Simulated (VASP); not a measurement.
# Br (Fm-3m) in VASP: single point with PBE

Aim: the single point of Br with PBE.

Program: VASP 6.6.1. These are calculated values, not measurements. Logs are shortened: lines on timing, memory, paths and dates and some standing lists are left out, and cuts for length are marked.

### Step 1. The cell of the first run

The structure is cubic, space group Fm-3m (No. 225). The conventional cell has a = 4.720 Å, b = 4.720 Å, c = 4.720 Å, α = 90.00°, β = 90.00°, γ = 90.00°. Br (site symmetry m-3m) has 12 Br at 3.34 Å within 4.4 Å.

### Step 2. Single point, PBE

The input, INCAR:

```
PREC = Accurate
ENCUT = 500
EDIFF = 1E-6
ISMEAR = 0
SIGMA = 0.02
LREAL = False
LASPH = True
NELM = 120
ALGO = Normal
ISIF = 2
LWAVE = False
LCHARG = False
GGA = PE
NBANDS = 10
GGA_COMPAT = False
```

The input, KPOINTS:

```
regular mesh
0
Gamma
  16 16 16
```

The input, POSCAR:

```
Br
1.0
    0.0000000000      2.3597924390      2.3597924390
    2.3597924390      0.0000000000      2.3597924390
    2.3597924390      2.3597924390      0.0000000000
Br
1
Direct
    0.0000000000      0.0000000000      0.0000000000
```

Potentials or basis: VASP PAW PBE potentials, release 64 (Br).

Launch:

```bash
$ cat potpaw_PBE.64/Br/POTCAR > POTCAR
$ mpirun -np 1 vasp_std > vasp.out
```

OUTCAR:

```text
PREC = Accurate
   ENCUT = 500
   EDIFF = 1E-6
   ISMEAR = 0
   LREAL = False
   LASPH = True
   NELM = 120
   ISIF = 2
   GGA = PE

 ion  position               nearest neighbor table
   1  0.000  0.000  0.000-

  LATTYP: Found a face centered cubic cell.
 ALAT       =     4.7195848780

  Lattice vectors:

 A1 = (   0.0000000000,   2.3597924390,   2.3597924390)
 A2 = (   2.3597924390,   0.0000000000,   2.3597924390)
 A3 = (   2.3597924390,   2.3597924390,   0.0000000000)

Analysis of symmetry for initial positions (statically):
=====================================================================
 Subroutine PRICEL returns:
 Original cell was already a primitive cell.

 Routine SETGRP: Setting up the symmetry group for a
 face centered cubic supercell.

 Subroutine GETGRP returns: Found 48 space group operations
 (whereof 48 operations were pure point group operations)
 out of a pool of 48 trial point group operations.

The static configuration has the point symmetry O_h .

Analysis of symmetry for dynamics (positions and initial velocities):
=====================================================================
 Subroutine PRICEL returns:
 Original cell was already a primitive cell.

 Routine SETGRP: Setting up the symmetry group for a
 face centered cubic supercell.

 Subroutine GETGRP returns: Found 48 space group operations
 (whereof 48 operations were pure point group operations)
 out of a pool of 48 trial point group operations.

The dynamic configuration has the point symmetry O_h .

 Subroutine INISYM returns: Found 48 space group operations
 (whereof 48 operations are pure point group operations),
 and found     1 'primitive' translations

----------------------------------------------------------------------------------------

                                     Primitive cell

  volume of cell :      26.2816

  direct lattice vectors                    reciprocal lattice vectors
     0.000000000  2.359792439  2.359792439    -0.211883042  0.211883042  0.211883042
     2.359792439  0.000000000  2.359792439     0.211883042 -0.211883042  0.211883042
     2.359792439  2.359792439  0.000000000     0.211883042  0.211883042 -0.211883042

  length of vectors
     3.337250472  3.337250472  3.337250472     0.366992194  0.366992194  0.366992194

  position of ions in fractional coordinates (direct lattice)
     0.000000000  0.000000000  0.000000000

  ion indices of the primitive-cell ions
   primitive index   ion index
                 1           1

----------------------------------------------------------------------------------------

 KPOINTS: regular mesh

Automatic generation of k-mesh.
 Grid dimensions read from file:
 generate k-points for:   16   16   16

 Generating k-lattice:

  Cartesian coordinates                     Fractional coordinates (reciprocal lattice)
    -0.013242690  0.013242690  0.013242690     0.062500000  0.000000000  0.000000000
     0.013242690 -0.013242690  0.013242690     0.000000000  0.062500000  0.000000000
     0.013242690  0.013242690 -0.013242690     0.000000000  0.000000000  0.062500000

  Length of vectors
     0.022937012  0.022937012  0.022937012

  Shift w.r.t. Gamma in fractional coordinates (k-lattice)
     0.000000000  0.000000000  0.000000000

 Subroutine IBZKPT returns following result:
 ===========================================

 Found    145 irreducible k-points:

 Following reciprocal coordinates:
            Coordinates               Weight
  0.000000  0.000000  0.000000      1.000000
  0.062500  0.000000  0.000000      8.000000
  0.125000  0.000000  0.000000      8.000000
  0.187500  0.000000  0.000000      8.000000
  0.250000  0.000000  0.000000      8.000000
  0.312500  0.000000  0.000000      8.000000
[... 16 lines left out ...]
 -0.125000  0.062500  0.000000     24.000000
 -0.062500  0.062500  0.000000     12.000000
 [... further k-points ...]
   k-points           NKPTS =    145   k-points in BZ     NKDIM =    145   number of bands    NBANDS=     10
   number of dos      NEDOS =    301   number of ions     NIONS =      1
   total plane-waves  NPLWV =  13824
   dimension x,y,z NGX =    24 NGY =   24 NGZ =   24
   dimension x,y,z NGXF=    48 NGYF=   48 NGZF=   48
   ions per type =               1
   NGX,Y,Z   is equivalent  to a cutoff of  11.96, 11.96, 11.96 a.u.
   NGXF,Y,Z  is equivalent  to a cutoff of  23.91, 23.91, 23.91 a.u.
 SYSTEM =  unknown system
   PREC   = accura    normal or accurate (medium, high low for compatibility)
   ISTART =      0    job   : 0-new  1-cont  2-samecut
   ICHARG =      2    charge: 1-file 2-atom 10-const
   ISPIN  =      1    spin polarized calculation?
   LNONCOLLINEAR =      F non collinear calculations
   LSORBIT =      F    spin-orbit coupling
   LASPH  =      T    aspherical Exc in radial PAW
   ENCUT  =  500.0 eV  36.75 Ry    6.06 a.u.   6.08  6.08  6.08*2*pi/ulx,y,z
   NELM   =    120;   NELMIN=  2; NELMDL= -5     # of ELM steps
   EDIFF  = 0.1E-05   stopping-criterion for ELM
   LREAL  =      F    real-space projection
   EDIFFG = 0.1E-04   stopping-criterion for IOM
   NSW    =      0    number of steps for IOM
   IBRION =     -1    ionic relax: 0-MD 1-quasi-New 2-CG
   NFREE  =      0    steps in history (QN), initial steepest desc. (CG)
   ISIF   =      2    stress and relaxation
   ISYM   =      2    0-nonsym 1-usesym 2-fastsym
   POTIM  = 0.5000    time-step for ionic-motion
   TEBEG  =    0.0;   TEEND  =   0.0 temperature during run
   PSTRESS=    0.0 pullay stress
   NELECT =       7.0000    total number of electrons
   NUPDOWN=      -1.0000    fix difference up-down
   EMIN   =  10.00;   EMAX   =-10.00  energy-range for DOS
   EFERMI =   0.00;   METHOD = LEGACY
   ISMEAR =     0;   SIGMA  =   0.02  broadening in eV -4-tet -1-fermi 0-gaus
   EFERMI_NEDOS =   21; number of points for ismear=-14 and -15
   IALGO  =     38    algorithm
   IMIX   =      4    mixing-type and parameters
     AMIX     =   0.40;   BMIX     =  1.00
     AMIX_MAG =   1.60;   BMIX_MAG =  1.00
  volume/ion in A,a.u.               =      26.28       177.36
  Fermi-wavevector in a.u.,A,eV,Ry     =   1.053312  1.990471 15.095204  1.109466
  Thomas-Fermi vector in A             =   2.188429
   LORBIT       =      0    0 simple, 1 ext, 2 COOP (PROOUT), +10 PAW based schemes
   GGA     = PE    functional components
   LHFCALC =     F    Hartree Fock is set to
   AEXX    =    0.0000 exact exchange contribution
   IVDW    =     0    specifies the selected vdW correction
   LEPSILON=     F    determine dielectric tensor
   LRPA    =     F    only Hartree local field effects (RPA)
 non-spin polarized calculation
 Gauss-broadening in eV      SIGMA  =   0.02
  energy-cutoff  :      500.00
  volume of cell :       26.28
 maximum number of plane-waves:       692
   NGX = 13   NGY = 13   NGZ = 13

 number of electron       7.0000001 magnetization

 Free energy of the ion-electron system (eV)
  ---------------------------------------------------
  ext. energy  EPLUGINS =         0.00000000
  ---------------------------------------------------
  free energy    TOTEN  =        -0.97743088 eV

  energy without entropy =       -0.97687978  energy(sigma->0) =       -0.97715533

 E-fermi :   1.5564     XC(G=0):  -9.3272

 val. band max:        1.5563756078   @ k =  -0.4375   0.0625   0.0000
 cond. band min:       1.5601302326   @ k =   0.3750   0.1250   0.0000
 fundamental gap:      0.0037546248
 Fermi energy:         1.5564133423

 k-point     1 :       0.0000    0.0000    0.0000
  band No.  band energies     occupation
      1     -13.7217      2.00000
      2       2.4350      0.00000
      3       2.4350      0.00000
      4       2.4350      0.00000
      5       9.5755      0.00000
      6      14.1131      0.00000
      7      14.1131      0.00000
      8      14.1131      0.00000
      9      18.2425      0.00000
     10      18.3067      0.00000

 k-point     2 :       0.0625    0.0000    0.0000
  band No.  band energies     occupation
      1     -13.6794      2.00000
      2       2.1328      0.00000
      3       2.4068      0.00000
      4       2.4068      0.00000
      5       9.8414      0.00000
      6      13.8616      0.00000
      7      14.2077      0.00000
      8      14.2077      0.00000
      9      18.0153      0.00000
     10      18.0153      0.00000

 k-point     3 :       0.1250    0.0000    0.0000
  band No.  band energies     occupation
      1     -13.5557      2.00000
      2       1.3679      2.00000
      3       2.3288      0.00000
      4       2.3288      0.00000
      5      10.4206      0.00000
      6      13.4814      0.00000
      7      14.4348      0.00000
      8      14.4348      0.00000
      9      17.4836      0.00000
     10      17.4836      0.00000

 k-point     4 :       0.1875    0.0000    0.0000
  band No.  band energies     occupation
      1     -13.3608      2.00000
      2       0.3872      2.00000
      3       2.2169      0.00000
      4       2.2169      0.00000
      5      10.7890      0.00000
      6      13.5843      0.00000
      7      14.5874      0.00000
      8      14.5874      0.00000
      9      17.2369      0.00000
     10      17.2369      0.00000
[... 222 lines left out ...]
 k-point    22 :      -0.1875    0.0625    0.0000
  band No.  band energies     occupation
      1     -13.2494      2.00000
      2       0.0190      2.00000
      3       1.8844      0.00000
      4       2.2660      0.00000
      5      11.0417      0.00000
      6      13.4648      0.00000
      7      14.5624      0.00000
      8      14.6313      0.00000
      9      16.4951      0.00000
     10      18.1346      0.00000

 k-point    23 :      -0.1250    0.0625    0.0000
  band No.  band energies     occupation
      1     -13.4623      2.00000
      2       0.9741      2.00000
      3       2.0538      0.00000
      4       2.3646      0.00000
      5      10.8055      0.00000
      6      13.1788      0.00000
      7      14.5390      0.00000
      8      14.6803      0.00000
      9      16.6505      0.00000
     10      17.8394      0.00000

 k-point    24 :      -0.0625    0.0625    0.0000
  band No.  band energies     occupation
      1     -13.6099      2.00000
      2       1.7482      0.00000
      3       2.2392      0.00000
      4       2.4155      0.00000
      5      10.2258      0.00000
      6      13.4986      0.00000
      7      14.3021      0.00000
      8      14.4719      0.00000
      9      17.2996      0.00000
     10      18.0076      0.00000

 [... further k-points ...]

------------------------ aborting loop because EDIFF is reached ----------------------------------------

  FORCE on cell =-STRESS in cart. coord.  units (eV):
  Direction    XX          YY          ZZ          XY          YZ          ZX
  --------------------------------------------------------------------------------------
  -------------------------------------------------------------------------------------
  Total        0.0021474      0.0021474      0.0021474     -0.0000000      0.0000000     -0.0000000
  in kB        0.1309097      0.1309097      0.1309097     -0.0000000      0.0000000     -0.0000000
  external PRESSURE =       0.1309097 kB  Pullay stress =       0.0000000 kB

 VOLUME and BASIS-vectors are now :
 -----------------------------------------------------------------------------
  energy-cutoff  :      500.00
  volume of cell :       26.28
      direct lattice vectors                 reciprocal lattice vectors
     0.000000000  2.359792439  2.359792439    -0.211883042  0.211883042  0.211883042
     2.359792439  0.000000000  2.359792439     0.211883042 -0.211883042  0.211883042
     2.359792439  2.359792439  0.000000000     0.211883042  0.211883042 -0.211883042

 POSITION                                       TOTAL-FORCE (eV/Angst)
 -----------------------------------------------------------------------------------
      0.00000      0.00000      0.00000         0.000000      0.000000     -0.000000
 -----------------------------------------------------------------------------------
    total drift:                                0.000000      0.000000     -0.000000

  FREE ENERGIE OF THE ION-ELECTRON SYSTEM (eV)
  ---------------------------------------------------
  free  energy   TOTEN  =        -0.9774308770 eV

  energy  without entropy=       -0.9768797807  energy(sigma->0) =       -0.97715533
```

It took 13 s on 1 thread of Intel Xeon 8481C, shared host; peak memory 0.16 GiB.

What came out:

```
Free energy            : -0.9774 eV
Pressure               : 0.0 GPa
Band gap on the k mesh : zero (an odd number of electrons rules out a gap without spin polarisation)
```

Caveat: an odd number of electrons without spin polarisation forces a metal; a magnetic or distorted state may lie lower.
